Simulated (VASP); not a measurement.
Here is a VASP 6.6.1 calculation.

Contents of POSCAR:

```
SnO2
1.0
    3.0620985980      0.0000000000      0.0000000000
   -1.5310492990      2.6518551748      0.0000000000
    0.0000000000      0.0000000000     28.8864204808
Sn O
1 2
Direct
    0.3333333333      0.6666666667      0.3115650832
    0.6666666667      0.3333333333      0.3533667764
    0.6666666667      0.3333333333      0.2697633900
```

File INCAR.step1:

```
ALGO = Normal
DIPOL = 0.5 0.5 0.312
EDIFF = 1E-5
ENCUT = 1100
GGA = PE
GGA_COMPAT = F
IDIPOL = 3
ISMEAR = 0
LASPH = T
LCHARG = F
LDIPOL = T
LREAL = F
LWAVE = T
NBANDS = 20
NELM = 120
NELMDL = -8
PREC = Accurate
SIGMA = 0.01
```

File INCAR.step2:

```
ALGO = Normal
DIPOL = 0.5 0.5 0.312
EDIFF = 1E-6
ENCUT = 1100
GGA_COMPAT = F
IDIPOL = 3
ISIF = 2
ISMEAR = 0
ISTART = 1
LASPH = T
LCHARG = F
LDIPOL = T
LMIXTAU = T
LREAL = F
LWAVE = F
METAGGA = R2SCAN
NBANDS = 20
NELM = 120
PREC = Accurate
SIGMA = 0.01
```

Contents of KPOINTS:

```
k-points
0
Gamma
  12 12 1
```

Potentials or basis: VASP PAW PBE potentials, release 64 (Sn_d, O_h).

Command:

```sh
$ cat potpaw_PBE.64/Sn_d/POTCAR potpaw_PBE.64/O_h/POTCAR > POTCAR
$ cp INCAR.step1 INCAR
$ mpirun -np 1 vasp_std > vasp.out
$ cp INCAR.step2 INCAR
$ mpirun -np 1 vasp_std > vasp.out
```

(1) Estimate the band gap on the k mesh.

(2) Estimate the largest force.

## Answers

(1) 1.06 eV (least direct gap 1.78 eV).

(2) 0.100 eV/Å.

Caveat: the PAW data sets were made with another functional, which shifts forces and pressure a little; spin-orbit coupling is left out, which moves the levels of the heavy elements.

Run time: the r2SCAN single point behind this (3 atoms in its input) took 27 min (wall time) on one MPI rank of Intel Xeon 6975P-C (Granite Rapids). The host was shared with other jobs, which can slow a run.
